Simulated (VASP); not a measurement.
Here is a VASP 6.6.1 calculation.

INCAR

```
SYSTEM = Cr
  PREC = Accurate
  ENCUT = 500
  EDIFF = 1E-6
  ISMEAR = -1
  SIGMA = 0.06122561905347299
  LREAL = .False.
  LASPH = .True.
  NELM = 120
  ALGO = Normal
  ISIF = 2
  LWAVE = .False.
  LCHARG = .False.
  GGA = PE
  NBANDS = 12
  GGA_COMPAT = .False.
```

KPOINTS

```
Automatic mesh
0
Gamma
  16 16 16
  0 0 0
```

POSCAR

```
Cr
1.0
    2.3547220700      0.0000000000      0.0000000000
    0.0000000000      2.3547220700      0.0000000000
    0.0000000000      0.0000000000      2.3547220700
Cr
1
Direct
    0.0000000000      0.0000000000      0.0000000000
```

Potentials or basis: VASP PAW PBE potentials, release 64 (Cr_pv).

The run is started by

```console
$ cat potpaw_PBE.64/Cr_pv/POTCAR > POTCAR
$ mpirun -np 1 vasp_std > vasp.out
```

Question: Predict the band gap on the k mesh.

Answer: Zero (band 6 reaches 10.43 eV, above the bottom of band 7 at 8.75 eV).

Question: Predict the pressure.

Answer: -3.6 GPa.

Caveat: the run has no spin polarisation. Spin polarisation is off, so any magnetic state and its effect on volume and gap are missing.

Timing: the PBE single point behind this took 27 s (wall time) on one MPI rank of Intel Xeon 8259CL. The host was shared with other jobs, which can slow a run.
